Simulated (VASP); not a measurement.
Runs of VASP 6.6.1 on Ni. The structure is that of space group Im-3m (No. 229), or close to it. The cells are those of the table. 

```csv
task,cell,cutoff (eV),k mesh for the DOS,occupations for the DOS,gap on the mesh (eV),pressure (GPa)
single point,"a = 2.150 Å, angles 109.5°, 1 atom",520,-,-,none,(a)
single point,"a = 2.337 Å, angles 109.5°, 1 atom",520,-,-,none,26.3
relaxation of cell and atoms,"relaxed from a = 2.419 Å, angles 109.5°, 1 atom",600,-,-,none,0.0
single point,"a = 2.421 Å, angles 109.5°, 1 atom",520,-,-,none,0.0
single point,"a = 2.042 Å, angles 109.5°, 1 atom",520,-,-,none,339.0
```

Alike in all rows: level PBE; potentials or basis VASP PAW PBE potentials, release 64 (Ni); no spin polarisation; k mesh 21 × 21 × 21; smearing fermi-dirac 0.1 eV.

**Question.** Fill in the values left out.

**Answer.** (a) 164.0.

Caveats: the run has no spin polarisation.

A gap of «none» marks levels without a gap at the run's occupations.

Wall-clock times: PBE single point (4 runs), 5.2 to 16 s each; PBE cell relaxation, 31 s. They ran on one MPI rank of Intel Xeon 6975P-C (Granite Rapids). Launch command: `mpirun -np 1 vasp_std > vasp.out`. The times give a sense of scale, and aren't a controlled comparison. The hosts were shared with other jobs.
